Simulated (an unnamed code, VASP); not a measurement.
**Two plane-wave programs on SnO**

```
Sn O
1.0
     3.89697   -0.00001    0.00000
     0.00001    3.82056    0.00000
     0.00000    0.00000   30.63492
Sn O
2 2
Cartesian
  2.9227 0.9551 14.1480
  0.9742 2.8654 16.4869
  0.9742 0.9551 15.2972
  2.9227 2.8654 15.3378
```

Change from the starting cell: strain along x +0.020, atoms relaxed.

Alike in both runs: functional PBE; dispersion D3(BJ); k mesh 6 × 6 × 1; occupations gaussian, width 0.02 eV; no spin polarisation.

The unnamed code relaxed the structure, and its values are those at the end. VASP's run is a single point on that final structure, the one shown.

|  | VASP | unnamed code |
| --- | --- | --- |
| version | VASP 6.6.1 | unnamed code |
| potentials or method | VASP PAW PBE potentials, release 64 (Sn_d, O) | scalar-relativistic, plane waves, PAW |
| plane-wave cutoff (eV) | 520 | 420 |
| valence electrons in the cell | 40 | 40 |

```tsv
	VASP	unnamed code	unnamed code less VASP
gap on the k mesh at the Fermi level (eV)	2.96	3.00	+0.034
least direct gap on the mesh (eV)	3.00	3.03	+0.032
rms of the force components (eV/Å)	0.034	0.001	-0.0332
```

The unnamed code's warnings: stress scf threshold loose, structure snapped to symmetry, xc potential rough in thin density.

Time and hardware:

|  | unnamed code | VASP |
| --- | --- | --- |
| wall time | 18 s | not given |
| run on | 2 threads | 1 core |
| processor | Intel Xeon 6975P-C (Granite Rapids) | Intel Xeon Platinum 8488C (Sapphire Rapids) |
| launch command | `dft run input.yaml --threads 2 --pin off --max-ram 5120MiB --backend cpu --events-out ev --progress --plain --runs-dir out` | `mpirun -np 1 vasp_std > vasp.out` |

Each run was timed once on a shared host, so it is rough. The unnamed code's time covers its whole relaxation, of 4 steps. The unnamed code was a development build. These times show the scale of the cost.
